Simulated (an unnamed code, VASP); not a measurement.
Two plane-wave programs on TiN

```
Ti N
1.0
     0.00000    2.08630    2.08630
     2.08630    0.00000    2.08630
     2.08630    2.08630    0.00000
Ti N
1 1
Direct
  0.00000 0.00000 0.00000
  0.50000 0.50000 0.50000
```

Alike in both runs: task relaxation of cell and atoms; functional LDA; k mesh 24 × 24 × 24; occupations gaussian, width 0.1 eV; no spin polarisation.

```csv
,VASP,unnamed code
version,VASP 6.6.1,unnamed code
potentials or method,"VASP PAW LDA potentials, release 64 (Ti_sv, N), cutoff 600 eV","scalar-relativistic, plane waves, PAW"
valence electrons in the cell,17,17
```

VASP gave:

```
gap on the k mesh at the Fermi level, each at its own relaxed structure (eV) : none
relaxed volume (Å³/atom)                                                     : 9.10
relaxed cell length with the largest relative difference (Å)                 : 2.953
```

Problem. Estimate the unnamed code's values.

Solution. gap on the k mesh at the Fermi level, each at its own relaxed structure (eV): none; relaxed volume (Å³/atom): 9.08; relaxed cell length with the largest relative difference (Å): 2.950.

LDA's correlation is that of Perdew and Zunger in VASP and of Perdew and Wang (1992) in the unnamed code. A gap of «none» marks a metal or a gap that the smearing closes.

Cost of the runs:

- unnamed code: 5.4 s of wall time on 4 threads of an Intel Xeon Platinum 8375C (Ice Lake), started by `dft run input.yaml --threads 4 --pin off --max-ram 10240MiB --backend cpu --events-out ev --progress --plain --runs-dir out`.

Each time is that of a single run on a shared host, so it is rough. The unnamed code's time covers its whole relaxation, of 4 steps. The unnamed code was a development build. These times show the scale of the cost.
